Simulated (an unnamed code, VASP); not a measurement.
## One calculation of TaN, two programs

```xyz
4
Lattice="2.8718 0.0000 0.0000 -1.4359 2.4871 0.0000 0.0000 0.0000 5.8209" Properties=species:S:1:pos:R:3 pbc="T T T"
Ta    0.0000    0.0000    0.0000
Ta    0.0000    0.0000    2.9104
N     0.0000    1.6581    1.4552
N     1.4359    0.8290    4.3657
```

Alike in both runs: functional LDA; k mesh 18 × 18 × 8; occupations gaussian, width 0.1 eV; no spin polarisation.

The unnamed code relaxed the structure, and its values are those at the end. VASP's run is a single point on that final structure, the one shown.

|  | VASP | unnamed code |
| --- | --- | --- |
| version | VASP 6.6.1 | unnamed code |
| potentials or method | VASP PAW LDA potentials, release 64 (Ta_pv, N) | scalar-relativistic, plane waves, PAW |
| plane-wave cutoff (eV) | 520 | 420 |
| valence electrons in the cell | 32 | 36 |

```tsv
	VASP	unnamed code	unnamed code less VASP
gap on the k mesh at the Fermi level (eV)	none	none	-
pressure (GPa)	2.0	0.0	-1.99
```

LDA's correlation is that of Perdew and Zunger in VASP and of Perdew and Wang (1992) in the unnamed code. A gap of «none» marks a metal or a gap that the smearing closes. VASP's potentials hold 32 valence electrons a cell and the unnamed code's 36, so a difference there can come from the potentials and not from the codes.

Spin-orbit coupling is off throughout.

Time and hardware:

- unnamed code: 77 s of wall time on 1 thread of an Intel Xeon at 2.5 GHz (Skylake/Cascade Lake), started by `dft run input.yaml --threads 1 --pin off --max-ram 3072MiB --backend cpu --events-out ev --progress --plain --runs-dir out`.

Each time is that of a single run on a host shared with other jobs, which can slow it. The unnamed code's time covers its whole relaxation, of 4 steps. The unnamed code was a development build. These times show the scale of the cost.
